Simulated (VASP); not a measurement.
# TeWSe in VASP: single point with PBEsol+D3(BJ)

Aim: the single point of TeWSe with PBEsol+D3(BJ).

All numbers are computed with VASP 6.6.1; they aren't measurements. Logs are shortened: lines on timing, memory, paths and dates and some standing lists are left out, and cuts for length are marked.

### Step 1. The cell of the first run

The cell holds a slab with vacuum, 3 atoms: a = 3.350 Å, b = 3.350 Å, c = 21.680 Å, α = 90.00°, β = 90.00°, γ = 120.00°.

### Step 2. Single point, PBEsol+D3(BJ)

INCAR reads:

```
ALGO     = Normal         # electronic algorithm
DIPOL    = 0.5 0.5 0.424
EDIFF    = 1E-6           # SCF threshold, eV
ENCUT    = 400            # plane-wave cutoff, eV
GGA      = PS             # functional
GGA_COMPAT= F            
IDIPOL   = 3            
ISIF     = 2              # what is computed and relaxed
ISMEAR   = 0              # smearing method
IVDW     = 12             # dispersion correction
LASPH    = T              # aspherical terms in the spheres
LCHARG   = T              # write CHGCAR
LDIPOL   = T            
LELF     = T              # ELF
LREAL    = F              # projectors in reciprocal space
LVACPOTAV= T            
LVHAR    = T            
LWAVE    = F              # write WAVECAR
NBANDS   = 20             # bands
NELM     = 120            # most SCF steps
NELMDL   = -8           
PREC     = Accurate       # precision mode
SIGMA    = 0.04           # smearing width, eV
```

KPOINTS reads:

```
k-points
0
Gamma
  12 12 1
```

POSCAR reads:

```
TeWSe
1.0
    3.3499583702      0.0000000000      0.0000000000
   -1.6749791851      2.9011490502      0.0000000000
    0.0000000000      0.0000000000     21.6800000000
Se W Te
1 1 1
Direct
    0.6666666667      0.3333333333      0.3445810147
    0.3333333333      0.6666666667      0.4196070236
    0.6666666667      0.3333333333      0.5063670133
```

Potentials or basis: VASP PAW PBE potentials, release 64 (Se, W_sv, Te).

Command:

```
$ cat potpaw_PBE.64/Se/POTCAR potpaw_PBE.64/W_sv/POTCAR potpaw_PBE.64/Te/POTCAR > POTCAR
$ mpirun -np 1 vasp_std > vasp.out
```

OUTCAR:

```text
EDIFF = 1E-6
   ENCUT = 400
   GGA = PS
   ISIF = 2
   ISMEAR = 0
   IVDW = 12
   LASPH = T
   LREAL = F
   NELM = 120
   NELMDL = -8
   PREC = Accurate
 IVDW          = 12

 ion  position               nearest neighbor table
   1  0.667  0.333  0.345-   2 2.53   2 2.53   2 2.53
   2  0.333  0.667  0.420-   1 2.53   1 2.53   1 2.53   3 2.70   3 2.70   3 2.70
   3  0.667  0.333  0.506-   2 2.70   2 2.70   2 2.70

  LATTYP: Found a hexagonal cell.
 ALAT       =     3.3499583702
 C/A-ratio  =     6.4717222139

  Lattice vectors:

 A1 = (   3.3499583702,   0.0000000000,   0.0000000000)
 A2 = (  -1.6749791851,   2.9011490502,   0.0000000000)
 A3 = (   0.0000000000,   0.0000000000,  21.6800000000)

Analysis of symmetry for initial positions (statically):
=====================================================================
 Subroutine PRICEL returns:
 Original cell was already a primitive cell.

 Routine SETGRP: Setting up the symmetry group for a
 hexagonal supercell.

 Subroutine GETGRP returns: Found  6 space group operations
 (whereof  6 operations were pure point group operations)
 out of a pool of 24 trial point group operations.

The static configuration has the point symmetry C_3v.

Analysis of symmetry for dynamics (positions and initial velocities):
=====================================================================
 Subroutine PRICEL returns:
 Original cell was already a primitive cell.

 Routine SETGRP: Setting up the symmetry group for a
 hexagonal supercell.

 Subroutine GETGRP returns: Found  6 space group operations
 (whereof  6 operations were pure point group operations)
 out of a pool of 24 trial point group operations.

The dynamic configuration has the point symmetry C_3v.

 Subroutine INISYM returns: Found  6 space group operations
 (whereof  6 operations are pure point group operations),
 and found     1 'primitive' translations

----------------------------------------------------------------------------------------

                                     Primitive cell

  volume of cell :     210.7020

  direct lattice vectors                    reciprocal lattice vectors
     3.349958370  0.000000000  0.000000000     0.298511172  0.172345506  0.000000000
    -1.674979185  2.901149050  0.000000000     0.000000000  0.344691011  0.000000000
     0.000000000  0.000000000 21.680000000     0.000000000  0.000000000  0.046125461

  length of vectors
[... 80 lines left out ...]
   EDIFFG = 0.1E-04   stopping-criterion for IOM
   NSW    =      0    number of steps for IOM
   IBRION =     -1    ionic relax: 0-MD 1-quasi-New 2-CG
   NFREE  =      0    steps in history (QN), initial steepest desc. (CG)
   ISIF   =      2    stress and relaxation
   ISYM   =      2    0-nonsym 1-usesym 2-fastsym
   POTIM  = 0.5000    time-step for ionic-motion
   TEBEG  =    0.0;   TEEND  =   0.0 temperature during run
   PSTRESS=    0.0 pullay stress
   NELECT =      26.0000    total number of electrons
   NUPDOWN=      -1.0000    fix difference up-down
   EMIN   =  10.00;   EMAX   =-10.00  energy-range for DOS
   EFERMI =   0.00;   METHOD = LEGACY
   ISMEAR =     0;   SIGMA  =   0.04  broadening in eV -4-tet -1-fermi 0-gaus
   EFERMI_NEDOS =   21; number of points for ismear=-14 and -15
   IALGO  =     38    algorithm
   IMIX   =      4    mixing-type and parameters
     AMIX     =   0.40;   BMIX     =  1.00
     AMIX_MAG =   1.60;   BMIX_MAG =  1.00
  volume/ion in A,a.u.               =      70.23       473.96
  Fermi-wavevector in a.u.,A,eV,Ry     =   0.815035  1.540193  9.038111  0.664282
  Thomas-Fermi vector in A             =   1.925050
   LORBIT       =      0    0 simple, 1 ext, 2 COOP (PROOUT), +10 PAW based schemes
   GGA     = PS    functional components
   LHFCALC =     F    Hartree Fock is set to
   AEXX    =    0.0000 exact exchange contribution
   IVDW    =    12    specifies the selected vdW correction
   LEPSILON=     F    determine dielectric tensor
   LRPA    =     F    only Hartree local field effects (RPA)
 non-spin polarized calculation
 Gauss-broadening in eV      SIGMA  =   0.04
  energy-cutoff  :      400.00
  volume of cell :      210.70
 maximum number of plane-waves:      3887
 NGX is ok and might be reduce to    24
   NGX = 11   NGY = 11   NGZ = 71

 number of electron      25.9999999 magnetization

 dipolmoment           0.000000      0.000000     -0.036648 electrons x Angstroem

 Free energy of the ion-electron system (eV)
  ---------------------------------------------------
  ext. energy  EPLUGINS =         0.00000000
  ---------------------------------------------------
  free energy    TOTEN  =       -22.04037249 eV

  energy without entropy =      -22.04037249  energy(sigma->0) =      -22.04037249

 E-fermi :  -0.8277     XC(G=0):  -3.9053

 val. band max:       -1.1759330809   @ k =   0.3333   0.3333   0.0000
 cond. band min:       0.3210325573   @ k =   0.1667   0.1667   0.0000
 fundamental gap:      1.4969656381
 Fermi energy:        -0.8276890227

 k-point     1 :       0.0000    0.0000    0.0000
  band No.  band energies     occupation
      1     -74.9530      2.00000
      2     -39.2325      2.00000
      3     -39.0861      2.00000
      4     -39.0861      2.00000
      5     -15.4285      2.00000
      6     -13.9644      2.00000
[... 426 lines left out ...]
     19       4.8023      0.00000
     20       7.0214      0.00000

------------------------ aborting loop because EDIFF is reached ----------------------------------------

 Edisp (eV)   -0.97889

 E8    (eV) :    -0.6945

  FORCE on cell =-STRESS in cart. coord.  units (eV):
  Direction    XX          YY          ZZ          XY          YZ          ZX
  --------------------------------------------------------------------------------------
  -------------------------------------------------------------------------------------
  Total      -0.08649    -0.08649     0.02545     0.00000     0.00000     0.00000
  in kB      -0.65766    -0.65766     0.19349     0.00000     0.00000     0.00000
  external pressure =       -0.37 kB  Pullay stress =        0.00 kB

 VOLUME and BASIS-vectors are now :
 -----------------------------------------------------------------------------
  energy-cutoff  :      400.00
  volume of cell :      210.70
      direct lattice vectors                 reciprocal lattice vectors
     3.349958370  0.000000000  0.000000000     0.298511172  0.172345506  0.000000000
    -1.674979185  2.901149050  0.000000000     0.000000000  0.344691011  0.000000000
     0.000000000  0.000000000 21.680000000     0.000000000  0.000000000  0.046125461

 POSITION                                       TOTAL-FORCE (eV/Angst)
 -----------------------------------------------------------------------------------
      1.67498      0.96705      7.47052        -0.000000      0.000000     -0.051121
     -0.00000      1.93410      9.09708        -0.000000      0.000000      0.066130
      1.67498      0.96705     10.97804         0.000000      0.000000     -0.015009
 -----------------------------------------------------------------------------------
    total drift:                                0.000000     -0.000000      0.000135

  FREE ENERGIE OF THE ION-ELECTRON SYSTEM (eV)
  ---------------------------------------------------
  free  energy   TOTEN  =       -23.0192617862 eV

  energy  without entropy=      -23.0192617862  energy(sigma->0) =      -23.01926179

 vacuum level on the upper side and lower side of the slab         3.464         4.146
```

OSZICAR:

```text
N       E                     dE             d eps       ncg     rms          rms(c)
DAV:   1     0.151046974252E+03    0.15105E+03   -0.11969E+04   912   0.839E+02
DAV:   2    -0.108554372561E+02   -0.16190E+03   -0.15882E+03  1036   0.211E+02
DAV:   3    -0.226735102122E+02   -0.11818E+02   -0.11739E+02  1004   0.562E+01
[... 16 lines left out ...]
DAV:  20    -0.220403241892E+02   -0.58817E-04   -0.38956E-06   972   0.123E-02    0.800E-03
DAV:  21    -0.220403580010E+02   -0.33812E-04   -0.11456E-06   836   0.422E-03    0.628E-03
DAV:  22    -0.220403649109E+02   -0.69100E-05   -0.20684E-07   760   0.261E-03    0.253E-03
DAV:  23    -0.220403716169E+02   -0.67060E-05   -0.17028E-07   752   0.175E-03    0.793E-04
DAV:  24    -0.220403724915E+02   -0.87458E-06   -0.12351E-08   620   0.551E-04
   1 F= -.23019262E+02 E0= -.23019262E+02  d E =-.378687E-36
```

stdout:

```text
POSCAR found type information on POSCAR SeW Te
 POSCAR found :  3 types and       3 ions
 scaLAPACK will be used
 -----------------------------------------------------------------------------
|                                                                             |
[... 23 lines left out ...]
|     field-free region was found. Please increase the size of  your cell     |
|     in the dimension of the dipole correction to obtain accurate            |
|     workfunction values.                                                    |
|                                                                             |
 -----------------------------------------------------------------------------
```

Wall time 89 s (1 thread of Intel Xeon Platinum 8488C (Sapphire Rapids), shared host); peak memory 0.3 GiB.

Results:

```
Free energy                : -23.0193 eV
Largest force              : 0.066 eV/Å
Band gap on the k mesh     : 1.50 eV (least direct gap 1.62 eV)
Dispersion energy per atom : -0.326 eV
```

Forces in eV/Å, atoms in the order of the input:
```
Se   0.000  0.000 -0.051
W    0.000  0.000  0.066
Te   0.000  0.000 -0.015
```

Caveat: the PAW data sets were made with another functional, which shifts forces and pressure a little; spin-orbit coupling is left out, which moves the levels of the heavy elements.
